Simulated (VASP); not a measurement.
Input of a VASP 6.6.1 run:

Contents of INCAR:

```
  PREC = Accurate
  ENCUT = 600
  EDIFF = 1E-6
  ISMEAR = 0
  SIGMA = 0.2
  LREAL = False
  LASPH = True
  NELM = 120
  ALGO = Normal
  ISIF = 2
  LWAVE = False
  LCHARG = False
  GGA = PE
  NBANDS = 46
  GGA_COMPAT = False
```

The input KPOINTS:

```
regular mesh
0
Gamma
  4 4 3
```

File POSCAR:

```
W5C
1.0
    4.5980997807      0.0000000000      0.0000000000
   -2.2990498904      3.9820712192      0.0000000000
    0.0000000000      0.0000000000      5.0257495591
W C
5 1
Direct
    0.3333333333      0.6666666667      0.2495828163
    0.6666666667      0.3333333333      0.2495828163
    0.6666666667      0.3333333333      0.7504171837
    0.3333333333      0.6666666667      0.7504171837
    0.0000000000      0.0000000000      0.5000000000
    0.0000000000      0.0000000000      0.0000000000
```

Potentials or basis: VASP PAW PBE potentials, release 64 (W_sv, C).

Run with:

```sh
$ cat potpaw_PBE.64/W_sv/POTCAR potpaw_PBE.64/C/POTCAR > POTCAR
$ mpirun -np 1 vasp_std > vasp.out
```

(1) Estimate the band gap on the k mesh.

(2) Estimate the largest force.

Results:

(1) zero (bands 37 and 38 overlap by 0.40 eV).

(2) 0.007 eV/Å.

Caveat: the k points lie up to 0.42 Å⁻¹ apart; spin-orbit coupling is left out, which moves the levels of the heavy elements.

Cost: the PBE single point behind this (6 atoms in its input) took 41 s of wall time on one MPI rank of Intel Xeon 8481C. The host was shared with other jobs, which can slow a run.
